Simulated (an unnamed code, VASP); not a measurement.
## One calculation of RbBr, two programs

File POSCAR:

```
RbBr
1.0
    0.0000000000      3.4608261073      3.4608261073
    3.6487489649      0.0000000000      3.4608261073
    3.6487489649      3.4608261073      0.0000000000
Rb Br
1 1
Direct
    0.0000000000      0.0000000000      0.0000000000
    0.5000000000      0.5000000000      0.5000000000
```

File INCAR.step1:

```
  PREC = Accurate
  ENCUT = 520
  ISMEAR = 0
  SIGMA = 0.01
  LREAL = F
  LASPH = T
  NELM = 60
  NBANDS = 15
  GGA = PE
  ALGO = Normal
  EDIFF = 1E-4
  LWAVE = T
  LCHARG = F
```

The input INCAR.step2:

```
  PREC = Accurate
  ENCUT = 520
  EDIFF = 1E-7
  ISMEAR = 0
  SIGMA = 0.01
  LREAL = F
  LASPH = T
  NELM = 60
  ALGO = Normal
  ISIF = 2
  LWAVE = F
  LCHARG = T
  METAGGA = R2SCAN
  LMIXTAU = T
  LELF = T
  LVHAR = T
  NBANDS = 15
  ISTART = 1
```

The input KPOINTS:

```
regular mesh
0
Gamma
  6 6 6
```

Input for the unnamed code:

```yaml
crystal:
  lattice:
    - [0.0, 3.4608261073, 3.4608261073]
    - [3.6487489649, 0.0, 3.4608261073]
    - [3.6487489649, 3.4608261073, 0.0]
  atoms:
    - { symbol: Rb, position: [0.0, 0.0, 0.0] }
    - { symbol: Br, position: [0.5, 0.5, 0.5] }
kpoints:
  mp_grid: { grid: [6, 6, 6] }
  band_path:
    path:
      - [0.0, 0.0, 0.0]
      - [0.5, 0.0, 0.5]
      - [0.625, 0.25, 0.625]
      - [0.375, 0.375, 0.75]
      - [0.5, 0.5, 0.5]
      - [0.5, 0.25, 0.75]
    npoints: 1
hamiltonian:
  xc: r2scan
scf:
  occupations: { method: fixed }
  n_extra_bands: 4
output:
  forces: true
  stress: true
  eigenvalues: true
```

Change from the starting cell: uniaxial_x strain +5.4%.

Alike in both runs: task single point; functional r2SCAN; k mesh 6 × 6 × 6; no spin polarisation.

|  | VASP | unnamed code |
| --- | --- | --- |
| version | VASP 6.6.1 | unnamed code |
| potentials or method | VASP PAW PBE potentials, release 64 (Rb_sv, Br) | plane waves, PAW |
| plane-wave cutoff (eV) | 520 | 500 |
| occupations | gaussian, width 0.01 eV | fixed |
| valence electrons in the cell | 16 | 16 |

```tsv
	VASP	unnamed code	unnamed code less VASP
gap on the k mesh at the Fermi level (eV)	4.74	4.74	0.000
pressure (GPa)	-0.5	-0.5	-0.02
traceless stress, the component that is largest in VASP (GPa)	-0.73	-0.72	+0.006
```

VASP's potentials were made for PBE, not for r2SCAN.
